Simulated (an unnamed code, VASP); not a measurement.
One calculation of SrCoN2, two programs

```
Sr Co N
1.0
     4.05900    0.00000    0.00000
     0.00000    4.05900    0.00000
     0.00000    0.00000    3.76065
Sr Co N
1 1 2
Direct
  0.50000 0.50000 0.50000
  0.00000 0.00000 0.00000
  0.50000 0.00000 0.00000
  0.00000 0.50000 0.00000
```

Alike in both runs: task single point; functional PBE; k mesh 4 × 4 × 4; occupations gaussian, width 0.1 eV; collinear spin.

|  | VASP | unnamed code |
| --- | --- | --- |
| version | VASP 6.6.1 | unnamed code |
| potentials or method | VASP PAW PBE potentials, release 64 (Sr_sv, Co, N) | scalar-relativistic, plane waves, PAW |
| plane-wave cutoff (eV) | 520 | 420 |
| valence electrons in the cell | 29 | 37 |

The unnamed code gave:

```
gap on the k mesh at the Fermi level (eV)                     : none
pressure (GPa)                                                : -13.5
traceless stress, the component that is largest in VASP (GPa) : 11.65
net moment per atom (μB)                                      : 0.87
size of the moment on the site where the two differ most (μB) : 0.63
```

**Question.** Estimate VASP's values.

**Answer.** gap on the k mesh at the Fermi level (eV): none; pressure (GPa): -13.2; traceless stress, the component that is largest in VASP (GPa): 11.63; net moment per atom (μB): 0.86; size of the moment on the site where the two differ most (μB): 0.57.

Site moments also hang on the region over which each program counts them. A gap of «none» marks a metal or a gap that the smearing closes. The functional is the same, so the differences come from potentials, cutoffs and numerics. VASP's potentials hold 29 valence electrons a cell and the unnamed code's 37, so a difference there can come from the potentials and not from the codes.

The k mesh is coarse, so the values compare programs but aren't converged.

How long it took:

|  | VASP | unnamed code |
| --- | --- | --- |
| wall time | not given | 5.5 s |
| run on | 1 core | 1 thread |
| processor | Intel Xeon 6975P-C (Granite Rapids) | Intel Xeon Platinum 8488C (Sapphire Rapids) |
| launch command | `mpirun -np 1 vasp_std > vasp.out` | `dft run input.yaml --threads 1 --pin off --max-ram 2048MiB --backend cpu --events-out ev --progress --plain --runs-dir out` |

Each run was timed once on a host shared with other jobs, which can slow it. A run may also have computed things that aren't shown. The unnamed code was a development build.
